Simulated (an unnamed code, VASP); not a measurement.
# Two plane-wave programs on Cd

```
Cd
1.0
    -0.93156    1.86313    1.86313
     1.86313   -0.93156    1.86313
     1.86313    1.86313   -0.93156
Cd
1
Direct
  0.00000 0.00000 0.00000
```

Alike in both runs: task single point; functional LDA; k mesh 20 × 20 × 20; occupations gaussian, width 0.15 eV; no spin polarisation.

```csv
,VASP,unnamed code
version,VASP 6.6.1,unnamed code
potentials or method,"VASP PAW LDA potentials, release 64 (Cd)","scalar-relativistic, plane waves, PAW"
plane-wave cutoff (eV),520,420
valence electrons in the cell,12,20
```

|  | VASP | unnamed code | unnamed code less VASP |
| --- | --- | --- | --- |
| gap on the k mesh at the Fermi level (eV) | none | none | - |
| pressure (GPa) | 4.6 | 3.9 | -0.73 |

LDA's correlation is that of Perdew and Zunger in VASP and of Perdew and Wang (1992) in the unnamed code. A gap of «none» marks a metal or a gap that the smearing closes. VASP's potentials hold 12 valence electrons a cell and the unnamed code's 20, so a difference there can come from the potentials and not from the codes.
